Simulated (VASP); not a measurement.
# C (P6_3mc) in VASP: single point with PBE

Aim: the single point of C with PBE.

All numbers are computed with VASP 6.6.1; they aren't measurements. Logs are shortened: lines on timing, memory, paths and dates and some standing lists are left out, and cuts for length are marked.

## Step 1: The cell of the first run

It takes space group P6_3mc (No. 186, hexagonal). Conventional cell: a = 2.492 Å, b = 2.492 Å, c = 6.850 Å, α = 90.00°, β = 90.00°, γ = 120.00°. Within 1.9 Å of C (site symmetry 3m) lie 3 C at 1.44 Å. C (site symmetry 3m) has 3 C at 1.44 Å within 1.9 Å.

## Step 2: Single point, PBE

File INCAR:

```
SYSTEM = C
  ALGO = Normal
  EDIFF = 1E-6
  ENCUT = 600
  GGA = PE
  GGA_COMPAT = .FALSE.
  ISIF = 2
  ISMEAR = 1
  LASPH = .TRUE.
  LCHARG = .TRUE.
  LELF = .TRUE.
  LREAL = .FALSE.
  LVHAR = .TRUE.
  LWAVE = .FALSE.
  NBANDS = 16
  NELM = 120
  PREC = Accurate
  SIGMA = 0.05
```

File KPOINTS:

```
k-points
0
G
  11 11 4
  0 0 0
```

File POSCAR:

```
C
1.0
    2.4917632359      0.0000000000      0.0000000000
   -1.2458816180      2.1579274910      0.0000000000
    0.0000000000      0.0000000000      6.8498268712
C
4
Direct
    0.0000000000      0.0000000000      0.0000000000
    0.0000000000      0.0000000000      0.5000000000
    0.3333333333      0.6666666667      0.0050000000
    0.6666666667      0.3333333333      0.5050000000
```

Potentials or basis: VASP PAW PBE potentials, release 64 (C).

Command:

```bash
$ cat potpaw_PBE.64/C/POTCAR > POTCAR
$ mpirun -np 1 vasp_std > vasp.out
```

OUTCAR:

```text
SYSTEM = C
   EDIFF = 1E-6
   ENCUT = 600
   GGA = PE
   ISIF = 2
   ISMEAR = 1
   LASPH = .TRUE.
   LREAL = .FALSE.
   NELM = 120
   PREC = Accurate

 ion  position               nearest neighbor table
   1  0.000  0.000  0.000-   3 1.44   3 1.44   3 1.44
   2  0.000  0.000  0.500-   4 1.44   4 1.44   4 1.44
   3  0.333  0.667  0.005-   1 1.44   1 1.44   1 1.44
   4  0.667  0.333  0.505-   2 1.44   2 1.44   2 1.44

  LATTYP: Found a hexagonal cell.
 ALAT       =     2.4917632359
 C/A-ratio  =     2.7489878543

  Lattice vectors:

 A1 = (   2.4917632359,   0.0000000000,   0.0000000000)
 A2 = (  -1.2458816180,   2.1579274910,   0.0000000000)
 A3 = (   0.0000000000,   0.0000000000,   6.8498268712)

Analysis of symmetry for initial positions (statically):
=====================================================================
 Subroutine PRICEL returns:
 Original cell was already a primitive cell.

 Routine SETGRP: Setting up the symmetry group for a
 hexagonal supercell.

 Subroutine GETGRP returns: Found 12 space group operations
 (whereof  6 operations were pure point group operations)
 out of a pool of 24 trial point group operations.

The static configuration has the point symmetry C_3v.
 The point group associated with its full space group is C_6v.

Analysis of symmetry for dynamics (positions and initial velocities):
=====================================================================
 Subroutine PRICEL returns:
 Original cell was already a primitive cell.

 Routine SETGRP: Setting up the symmetry group for a
 hexagonal supercell.

 Subroutine GETGRP returns: Found 12 space group operations
 (whereof  6 operations were pure point group operations)
 out of a pool of 24 trial point group operations.

The dynamic configuration has the point symmetry C_3v.
 The point group associated with its full space group is C_6v.

 Subroutine INISYM returns: Found 12 space group operations
 (whereof  6 operations are pure point group operations),
 and found     1 'primitive' translations

----------------------------------------------------------------------------------------

                                     Primitive cell

  volume of cell :      36.8318

  direct lattice vectors                    reciprocal lattice vectors
     2.491763236  0.000000000  0.000000000     0.401322239  0.231703800  0.000000000
    -1.245881618  2.157927491  0.000000000     0.000000000  0.463407600  0.000000000
     0.000000000  0.000000000  6.849826871     0.000000000  0.000000000  0.145989091

  length of vectors
     2.491763236  2.491760836  6.849826871     0.463407154  0.463407600  0.145989091

  position of ions in fractional coordinates (direct lattice)
     0.000000000  0.000000000  0.000000000
     0.000000000  0.000000000  0.500000000
     0.333333333  0.666666667  0.005000000
     0.666666667  0.333333333  0.505000000

  ion indices of the primitive-cell ions
   primitive index   ion index
                 1           1
                 2           2
                 3           3
                 4           4

----------------------------------------------------------------------------------------

 KPOINTS: k-points

Automatic generation of k-mesh.
 Grid dimensions read from file:
 generate k-points for:   11   11    4

 Generating k-lattice:

  Cartesian coordinates                     Fractional coordinates (reciprocal lattice)
     0.036483840  0.021063982  0.000000000     0.090909091  0.000000000  0.000000000
     0.000000000  0.042127964  0.000000000     0.000000000  0.090909091  0.000000000
     0.000000000  0.000000000  0.036497273     0.000000000  0.000000000  0.250000000

  Length of vectors
     0.042127923  0.042127964  0.036497273

  Shift w.r.t. Gamma in fractional coordinates (k-lattice)
     0.000000000  0.000000000  0.000000000

 Subroutine IBZKPT returns following result:
 ===========================================

 Found     48 irreducible k-points:

 Following reciprocal coordinates:
            Coordinates               Weight
  0.000000  0.000000  0.000000      1.000000
  0.090909 -0.000000  0.000000      6.000000
  0.181818  0.000000  0.000000      6.000000
  0.272727  0.000000  0.000000      6.000000
  0.363636 -0.000000  0.000000      6.000000
  0.454545 -0.000000  0.000000      6.000000
[... 16 lines left out ...]
  0.090909  0.090909  0.250000     12.000000
  0.181818  0.090909  0.250000     24.000000
 [... further k-points ...]
   k-points           NKPTS =     48   k-points in BZ     NKDIM =     48   number of bands    NBANDS=     16
   number of dos      NEDOS =    301   number of ions     NIONS =      4
   total plane-waves  NPLWV =  22400
   dimension x,y,z NGX =    20 NGY =   20 NGZ =   56
   dimension x,y,z NGXF=    40 NGYF=   40 NGZF=  112
   ions per type =               4
   NGX,Y,Z   is equivalent  to a cutoff of  13.34, 13.34, 13.59 a.u.
   NGXF,Y,Z  is equivalent  to a cutoff of  26.69, 26.69, 27.18 a.u.
 SYSTEM =  C
   PREC   = accura    normal or accurate (medium, high low for compatibility)
   ISTART =      0    job   : 0-new  1-cont  2-samecut
   ICHARG =      2    charge: 1-file 2-atom 10-const
   ISPIN  =      1    spin polarized calculation?
   LNONCOLLINEAR =      F non collinear calculations
   LSORBIT =      F    spin-orbit coupling
   LASPH  =      T    aspherical Exc in radial PAW
   ENCUT  =  600.0 eV  44.10 Ry    6.64 a.u.   4.98  4.98 13.68*2*pi/ulx,y,z
   NELM   =    120;   NELMIN=  2; NELMDL= -5     # of ELM steps
   EDIFF  = 0.1E-05   stopping-criterion for ELM
   LREAL  =      F    real-space projection
   EDIFFG = 0.1E-04   stopping-criterion for IOM
   NSW    =      0    number of steps for IOM
   IBRION =     -1    ionic relax: 0-MD 1-quasi-New 2-CG
   NFREE  =      0    steps in history (QN), initial steepest desc. (CG)
   ISIF   =      2    stress and relaxation
   ISYM   =      2    0-nonsym 1-usesym 2-fastsym
   POTIM  = 0.5000    time-step for ionic-motion
   TEBEG  =    0.0;   TEEND  =   0.0 temperature during run
   PSTRESS=    0.0 pullay stress
   NELECT =      16.0000    total number of electrons
   NUPDOWN=      -1.0000    fix difference up-down
   EMIN   =  10.00;   EMAX   =-10.00  energy-range for DOS
   EFERMI =   0.00;   METHOD = LEGACY
   ISMEAR =     1;   SIGMA  =   0.05  broadening in eV -4-tet -1-fermi 0-gaus
   EFERMI_NEDOS =   21; number of points for ismear=-14 and -15
   IALGO  =     38    algorithm
   IMIX   =      4    mixing-type and parameters
     AMIX     =   0.40;   BMIX     =  1.00
     AMIX_MAG =   1.60;   BMIX_MAG =  1.00
  volume/ion in A,a.u.               =       9.21        62.14
  Fermi-wavevector in a.u.,A,eV,Ry     =   1.239863  2.343002 20.915701  1.537261
  Thomas-Fermi vector in A             =   2.374328
   LORBIT       =      0    0 simple, 1 ext, 2 COOP (PROOUT), +10 PAW based schemes
   GGA     = PE    functional components
   LHFCALC =     F    Hartree Fock is set to
   AEXX    =    0.0000 exact exchange contribution
   IVDW    =     0    specifies the selected vdW correction
   LEPSILON=     F    determine dielectric tensor
   LRPA    =     F    only Hartree local field effects (RPA)
 non-spin polarized calculation
 Methfessel and Paxton  Order N= 1 SIGMA  =   0.05
  energy-cutoff  :      600.00
  volume of cell :       36.83
 maximum number of plane-waves:      1252
 NGX is ok and might be reduce to    20

 number of electron      16.0000001 magnetization

 Free energy of the ion-electron system (eV)
  ---------------------------------------------------
  ext. energy  EPLUGINS =         0.00000000
  ---------------------------------------------------
  free energy    TOTEN  =       -36.82582351 eV

  energy without entropy =      -36.82594928  energy(sigma->0) =      -36.82586543

 E-fermi :   3.7929     XC(G=0): -10.1186

 val. band max:        3.7614656785   @ k =   0.3636   0.2727   0.0000
 cond. band min:       4.9782862126   @ k =   0.3636   0.2727   0.0000
 fundamental gap:      1.2168205341
 Fermi energy:         3.7929227098

 k-point     1 :       0.0000    0.0000    0.0000
  band No.  band energies     occupation
      1     -15.0670      2.00000
      2     -14.8074      2.00000
      3      -3.9144      2.00000
      4      -2.1216      2.00000
      5       1.2837      2.00000
      6       1.2837      2.00000
[... 8 lines left out ...]
     15      15.2297      0.00000
     16      15.4891      0.00000

 k-point     2 :       0.0909   -0.0000    0.0000
  band No.  band energies     occupation
      1     -14.8737      2.00000
      2     -14.6172      2.00000
      3      -3.6816      2.00000
      4      -1.9037      2.00000
      5       0.5162      2.00000
      6       0.5471      2.00000
[... 8 lines left out ...]
     15      14.6827      0.00000
     16      14.8794      0.00000

 k-point     3 :       0.1818    0.0000    0.0000
  band No.  band energies     occupation
      1     -14.2967      2.00000
      2     -14.0493      2.00000
      3      -2.9896      2.00000
      4      -1.3674      2.00000
      5      -1.3007      2.00000
      6      -1.2431      2.00000
[... 8 lines left out ...]
     15      15.2840      0.00000
     16      15.3261      0.00000

 k-point     4 :       0.2727    0.0000    0.0000
  band No.  band energies     occupation
      1     -13.3445      2.00000
      2     -13.1123      2.00000
      3      -3.6775      2.00000
      4      -3.5836      2.00000
      5      -1.8598      2.00000
      6      -0.8942      2.00000
[... 8 lines left out ...]
     15      18.0735      0.00000
     16      18.1118      0.00000
[... 324 lines left out ...]
 k-point    22 :       0.4545   -0.0000    0.2500
  band No.  band energies     occupation
      1     -10.4316      2.00000
      2     -10.3091      2.00000
      3      -8.1479      2.00000
      4      -8.0487      2.00000
      5      -1.9584      2.00000
      6      -1.9247      2.00000
[... 8 lines left out ...]
     15      17.6838      0.00000
     16      19.1853      0.00000

 k-point    23 :       0.0909    0.0909    0.2500
  band No.  band energies     occupation
      1     -14.4536      2.00000
      2     -14.2767      2.00000
      3      -2.9988      2.00000
      4      -1.7756      2.00000
      5      -0.6452      2.00000
      6      -0.6247      2.00000
[... 8 lines left out ...]
     15      14.0774      0.00000
     16      14.1285      0.00000

 k-point    24 :       0.1818    0.0909    0.2500
  band No.  band energies     occupation
      1     -13.6906      2.00000
      2     -13.5222      2.00000
      3      -2.5515      2.00000
      4      -2.5070      2.00000
      5      -2.0904      2.00000
      6      -0.9648      2.00000
[... 8 lines left out ...]
     15      15.6494      0.00000
     16      15.7671      0.00000

 [... further k-points ...]
[... 5 lines left out ...]
  --------------------------------------------------------------------------------------
  -------------------------------------------------------------------------------------
  Total       -2.7481669     -2.7481599      0.5164689      0.0000000      0.0000000      0.0000000
  in kB     -119.5447406   -119.5444336     22.4662992      0.0000000      0.0000000      0.0000000
  external PRESSURE =     -72.2076250 kB  Pullay stress =       0.0000000 kB

 VOLUME and BASIS-vectors are now :
 -----------------------------------------------------------------------------
  energy-cutoff  :      600.00
  volume of cell :       36.83
      direct lattice vectors                 reciprocal lattice vectors
     2.491763236  0.000000000  0.000000000     0.401322239  0.231703800  0.000000000
    -1.245881618  2.157927491  0.000000000     0.000000000  0.463407600  0.000000000
     0.000000000  0.000000000  6.849826871     0.000000000  0.000000000  0.145989091

 POSITION                                       TOTAL-FORCE (eV/Angst)
 -----------------------------------------------------------------------------------
      0.00000      0.00000      0.00000        -0.000000     -0.000000      0.573331
      0.00000      0.00000      3.42491        -0.000000      0.000000      0.573331
     -0.00000      1.43862      0.03425        -0.000000     -0.000000     -0.573331
      1.24588      0.71931      3.45916         0.000000      0.000000     -0.573331
 -----------------------------------------------------------------------------------
    total drift:                                0.000000      0.000000      0.000053

  FREE ENERGIE OF THE ION-ELECTRON SYSTEM (eV)
  ---------------------------------------------------
  free  energy   TOTEN  =       -36.8258235111 eV

  energy  without entropy=      -36.8259492754  energy(sigma->0) =      -36.82586543
```

Wall time 18 s (1 thread of Intel Xeon 8481C, shared host); peak memory 0.16 GiB.

Results:

```yaml
Free_energy: -36.8258 eV
Pressure: -7.2 GPa
Largest_force: 0.573 eV/Å
```

Forces in eV/Å, atoms in the order of the input:
```
C    0.000  0.000  0.573
C    0.000  0.000  0.573
C    0.000  0.000 -0.573
C    0.000  0.000 -0.573
```

Stress tensor (GPa, compression positive):
```
-11.95   0.00   0.00
  0.00 -11.95   0.00
  0.00   0.00   2.25
```

Caveat: the stress differs along the axes, from -12 to 2 GPa; this functional lacks dispersion, which binds layers or chains, so the pressure and a relaxed spacing across them are unreliable.
